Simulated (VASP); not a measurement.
# Al2Au (Fm-3m) in VASP: single point with PBE

Aim: the single point of Al2Au with PBE.

Program: VASP 6.6.1. These are calculated values, not measurements. Logs are shortened: lines on timing, memory, paths and dates and some standing lists are left out, and cuts for length are marked.

### 1 The cell of the first run

Symmetry: Fm-3m, No. 225, cubic system. Conventional cell: a = 6.061 Å, b = 6.061 Å, c = 6.061 Å, α = 90.00°, β = 90.00°, γ = 90.00°. Within 3.5 Å of Al (site symmetry -43m) lie 4 Au at 2.62 Å and 6 Al at 3.03 Å. Within 3.5 Å of Au (site symmetry m-3m) lie 8 Al at 2.62 Å.

### 2 Single point, PBE

The input, INCAR:

```
PREC = Accurate
ENCUT = 500
EDIFF = 1E-6
ISMEAR = -1
SIGMA = 0.15
LREAL = F
LASPH = T
NELM = 120
ALGO = Normal
ISIF = 2
LWAVE = F
LCHARG = T
GGA = PE
LELF = T
LVHAR = T
NBANDS = 16
GGA_COMPAT = F
```

The input, KPOINTS:

```
Automatic mesh
0
Gamma
  12 12 12
```

The input, POSCAR:

```
Al2Au
1.0
    0.0000000000      3.0303061282      3.0303061282
    3.0303061282      0.0000000000      3.0303061282
    3.0303061282      3.0303061282      0.0000000000
Al Au
2 1
Direct
    0.2500000000      0.2500000000      0.2500000000
    0.7500000000      0.7500000000      0.7500000000
    0.0000000000      0.0000000000      0.0000000000
```

Potentials or basis: VASP PAW PBE potentials, release 64 (Al, Au).

Command:

```
> cat potpaw_PBE.64/Al/POTCAR potpaw_PBE.64/Au/POTCAR > POTCAR
> mpirun -np 1 vasp_std > vasp.out
```

OUTCAR:

```text
PREC = Accurate
   ENCUT = 500
   EDIFF = 1E-6
   ISMEAR = -1
   LREAL = F
   LASPH = T
   NELM = 120
   ISIF = 2
   GGA = PE

 ion  position               nearest neighbor table
   1  0.250  0.250  0.250-   3 2.62   3 2.62   3 2.62   3 2.62   2 3.03   2 3.03   2 3.03   2 3.03
                             2 3.03   2 3.03
   2  0.750  0.750  0.750-   3 2.62   3 2.62   3 2.62   3 2.62   1 3.03   1 3.03   1 3.03   1 3.03
                             1 3.03   1 3.03
   3  0.000  0.000  0.000-   2 2.62   2 2.62   1 2.62   2 2.62   1 2.62   1 2.62   2 2.62   1 2.62

  LATTYP: Found a face centered cubic cell.
 ALAT       =     6.0606122564

  Lattice vectors:

 A1 = (   0.0000000000,   3.0303061282,   3.0303061282)
 A2 = (   3.0303061282,   0.0000000000,   3.0303061282)
 A3 = (   3.0303061282,   3.0303061282,   0.0000000000)

Analysis of symmetry for initial positions (statically):
=====================================================================
 Subroutine PRICEL returns:
 Original cell was already a primitive cell.

 Routine SETGRP: Setting up the symmetry group for a
 face centered cubic supercell.

 Subroutine GETGRP returns: Found 48 space group operations
 (whereof 48 operations were pure point group operations)
 out of a pool of 48 trial point group operations.

The static configuration has the point symmetry O_h .

Analysis of symmetry for dynamics (positions and initial velocities):
=====================================================================
 Subroutine PRICEL returns:
 Original cell was already a primitive cell.

 Routine SETGRP: Setting up the symmetry group for a
 face centered cubic supercell.

 Subroutine GETGRP returns: Found 48 space group operations
 (whereof 48 operations were pure point group operations)
 out of a pool of 48 trial point group operations.

The dynamic configuration has the point symmetry O_h .

 Subroutine INISYM returns: Found 48 space group operations
 (whereof 48 operations are pure point group operations),
 and found     1 'primitive' translations

----------------------------------------------------------------------------------------

                                     Primitive cell

  volume of cell :      55.6531

  direct lattice vectors                    reciprocal lattice vectors
     0.000000000  3.030306128  3.030306128    -0.164999831  0.164999831  0.164999831
     3.030306128  0.000000000  3.030306128     0.164999831 -0.164999831  0.164999831
     3.030306128  3.030306128  0.000000000     0.164999831  0.164999831 -0.164999831
[... 87 lines left out ...]
   LREAL  =      F    real-space projection
   EDIFFG = 0.1E-04   stopping-criterion for IOM
   NSW    =      0    number of steps for IOM
   IBRION =     -1    ionic relax: 0-MD 1-quasi-New 2-CG
   NFREE  =      0    steps in history (QN), initial steepest desc. (CG)
   ISIF   =      2    stress and relaxation
   ISYM   =      2    0-nonsym 1-usesym 2-fastsym
   POTIM  = 0.5000    time-step for ionic-motion
   TEBEG  =    0.0;   TEEND  =   0.0 temperature during run
   PSTRESS=    0.0 pullay stress
   NELECT =      17.0000    total number of electrons
   NUPDOWN=      -1.0000    fix difference up-down
   EMIN   =  10.00;   EMAX   =-10.00  energy-range for DOS
   EFERMI =   0.00;   METHOD = LEGACY
   ISMEAR =    -1;   SIGMA  =   0.15  broadening in eV -4-tet -1-fermi 0-gaus
   EFERMI_NEDOS =   21; number of points for ismear=-14 and -15
   IALGO  =     38    algorithm
   IMIX   =      4    mixing-type and parameters
     AMIX     =   0.40;   BMIX     =  1.00
     AMIX_MAG =   1.60;   BMIX_MAG =  1.00
  volume/ion in A,a.u.               =      18.55       125.19
  Fermi-wavevector in a.u.,A,eV,Ry     =   1.102541  2.083500 16.539188  1.215596
  Thomas-Fermi vector in A             =   2.238985
   LORBIT       =      0    0 simple, 1 ext, 2 COOP (PROOUT), +10 PAW based schemes
   GGA     = PE    functional components
   LHFCALC =     F    Hartree Fock is set to
   AEXX    =    0.0000 exact exchange contribution
   IVDW    =     0    specifies the selected vdW correction
   LEPSILON=     F    determine dielectric tensor
   LRPA    =     F    only Hartree local field effects (RPA)
 non-spin polarized calculation
  energy-cutoff  :      500.00
  volume of cell :       55.65
 maximum number of plane-waves:      1428
   NGX = 15   NGY = 15   NGZ = 15

 number of electron      17.0000002 magnetization

 Free energy of the ion-electron system (eV)
  ---------------------------------------------------
  ext. energy  EPLUGINS =         0.00000000
  ---------------------------------------------------
  free energy    TOTEN  =       -12.05594951 eV

  energy without entropy =      -11.98926663  energy(sigma->0) =      -12.02260807

 E-fermi :   7.4865     XC(G=0): -10.3954

 val. band max:        7.4761311506   @ k =  -0.2500   0.0833   0.0000
 cond. band min:       7.5847856961   @ k =   0.3333   0.2500   0.0833
 fundamental gap:      0.1086545455
 Fermi energy:         7.4865322680

 k-point     1 :       0.0000    0.0000    0.0000
  band No.  band energies     occupation
      1      -2.8811      2.00000
      2       1.0167      2.00000
      3       1.0167      2.00000
      4       1.0167      2.00000
      5       1.9415      2.00000
      6       1.9415      2.00000
[... 433 lines left out ...]
      3       1.3730      2.00000
      4       1.3836      2.00000
      5       1.9893      2.00000
      6       1.9992      2.00000
[... 8 lines left out ...]
     15      15.5976      0.00000
     16      16.0686      0.00000

 [... further k-points ...]

------------------------ aborting loop because EDIFF is reached ----------------------------------------

  FORCE on cell =-STRESS in cart. coord.  units (eV):
  Direction    XX          YY          ZZ          XY          YZ          ZX
  --------------------------------------------------------------------------------------
  -------------------------------------------------------------------------------------
  Total       -0.0606766     -0.0606766     -0.0606766      0.0000000      0.0000000     -0.0000000
  in kB       -1.7467978     -1.7467978     -1.7467978      0.0000000      0.0000000     -0.0000000
  external PRESSURE =      -1.7467978 kB  Pullay stress =       0.0000000 kB

 VOLUME and BASIS-vectors are now :
 -----------------------------------------------------------------------------
  energy-cutoff  :      500.00
  volume of cell :       55.65
      direct lattice vectors                 reciprocal lattice vectors
     0.000000000  3.030306128  3.030306128    -0.164999831  0.164999831  0.164999831
     3.030306128  0.000000000  3.030306128     0.164999831 -0.164999831  0.164999831
     3.030306128  3.030306128  0.000000000     0.164999831  0.164999831 -0.164999831

 POSITION                                       TOTAL-FORCE (eV/Angst)
 -----------------------------------------------------------------------------------
      1.51515      1.51515      1.51515        -0.000000     -0.000000      0.000000
      4.54546      4.54546      4.54546         0.000000      0.000000     -0.000000
      0.00000      0.00000      0.00000        -0.000000      0.000000     -0.000000
 -----------------------------------------------------------------------------------
    total drift:                                0.000000     -0.000000      0.000000

  FREE ENERGIE OF THE ION-ELECTRON SYSTEM (eV)
  ---------------------------------------------------
  free  energy   TOTEN  =       -12.0559495121 eV

  energy  without entropy=      -11.9892666314  energy(sigma->0) =      -12.02260807
```

stdout:

```text
POSCAR found type information on POSCAR AlAu
 POSCAR found :  2 types and       3 ions
 scaLAPACK will be used
 LDA part: xc-table for (Slater+PW92), standard interpolation
 POSCAR, INCAR and KPOINTS ok, starting setup
 FFT: planning ... GRIDC
 FFT: planning ... GRID_SOFT
 FFT: planning ... GRID
 WAVECAR not read
 entering main loop
```

Wall time 40 s (1 thread of Intel Xeon 8481C, shared host); peak memory 0.21 GiB.

What came out:

```
Free energy            : -12.0559 eV
Pressure               : -0.2 GPa
Band gap on the k mesh : zero (an odd number of electrons rules out a gap without spin polarisation)
```

Levels at points of the mesh, in eV from the Fermi level:
| k point | band 7 | band 8 | band 9 | band 10 | band 11 | band 12 |
| --- | --- | --- | --- | --- | --- | --- |
| (0.00, 0.00, 0.00) | 1.99 | 2.92 | 2.92 | 2.92 | 3.74 | 3.74 |
| (0.50, 0.00, 0.00) | -5.37 | 0.34 | 0.34 | 3.20 | 3.33 | 3.68 |
| (0.50, 0.50, 0.00) | -4.95 | -2.07 | -2.07 | 1.06 | 2.05 | 7.59 |

Caveat: spin-orbit coupling is left out, which moves the levels of the heavy elements.

The gap in the log of VASP goes by the Fermi energy; the results here count the filled bands.